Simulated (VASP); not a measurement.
Input of a VASP 6.6.1 run:

The input INCAR:

```
PREC = Accurate
ENCUT = 520
EDIFF = 1E-6
ISMEAR = 0
SIGMA = 0.05
LREAL = Auto
LASPH = True
NELM = 100
ALGO = Normal
ISIF = 2
LWAVE = False
LCHARG = False
GGA = PE
NBANDS = 52
NELECT = 74.0
```

Contents of KPOINTS:

```
Automatic mesh
0
Gamma
  2 2 2
```

Contents of POSCAR:

```
CuSi16
1.0
    0.0000000000      5.4300000000      5.4300000000
    5.4300000000      0.0000000000      5.4300000000
    5.4300000000      5.4300000000      0.0000000000
Si Cu
16 1
Direct
   -0.0025303867     -0.0027734807      0.0163771639
    0.1246489871      0.1244084715      0.1357259669
    0.0023464088      0.0019994475      0.5088267035
    0.1215200737      0.1212244936      0.6449808471
    0.0113965930      0.4971367403      0.0013814917
    0.1280327808      0.6249257827      0.1312946593
   -0.0034700737      0.4927465009      0.5034446593
    0.1340490792      0.6221201657      0.6270140884
    0.4973774401      0.0111002762      0.0014424494
    0.6251648250      0.1277637201      0.1313307551
    0.4930523020     -0.0038206262      0.5034900552
    0.6224465009      0.1336225599      0.6270868324
    0.5006456722      0.5003764273     -0.0101504604
    0.6372059853      0.6369374770      0.0974023020
    0.5016697974      0.5012406998      0.4681672192
    0.6142201657      0.6139059853      0.6144347145
    0.7625265193      0.7620773481      0.6881731123
```

Potentials or basis: VASP PAW PBE potentials, release 64 (Si, Cu).

Command:

```bash
$ cat potpaw_PBE.64/Si/POTCAR potpaw_PBE.64/Cu/POTCAR > POTCAR
$ mpirun -np 1 vasp_std > vasp.out
```

Q: What does it give for the largest force?

A: 0.026 eV/Å.

Forces in eV/Å, atoms in the order of the input:
```
Si  -0.003 -0.003 -0.003
Si   0.002  0.002  0.001
Si  -0.009 -0.010  0.013
Si   0.000  0.001 -0.010
Si  -0.005  0.001 -0.007
Si   0.000 -0.003  0.000
Si  -0.006  0.012  0.016
Si  -0.023 -0.003 -0.011
Si   0.002 -0.004 -0.006
Si  -0.003  0.001 -0.001
Si   0.012 -0.006  0.016
Si  -0.003 -0.022 -0.011
Si   0.011  0.010 -0.004
Si  -0.001 -0.001 -0.021
Si   0.011  0.010  0.008
Si   0.006  0.007 -0.002
Cu   0.010  0.009  0.021
```

Caveat: the k points lie up to 0.50 Å⁻¹ apart; the cell carries a net charge on a neutralising background, which shifts energy and pressure.

Timing: the PBE single point behind this (17 atoms in its input) took 6.5 min on one MPI rank of Intel Xeon Platinum 8259CL (Skylake/Cascade Lake). The host was shared with other jobs.
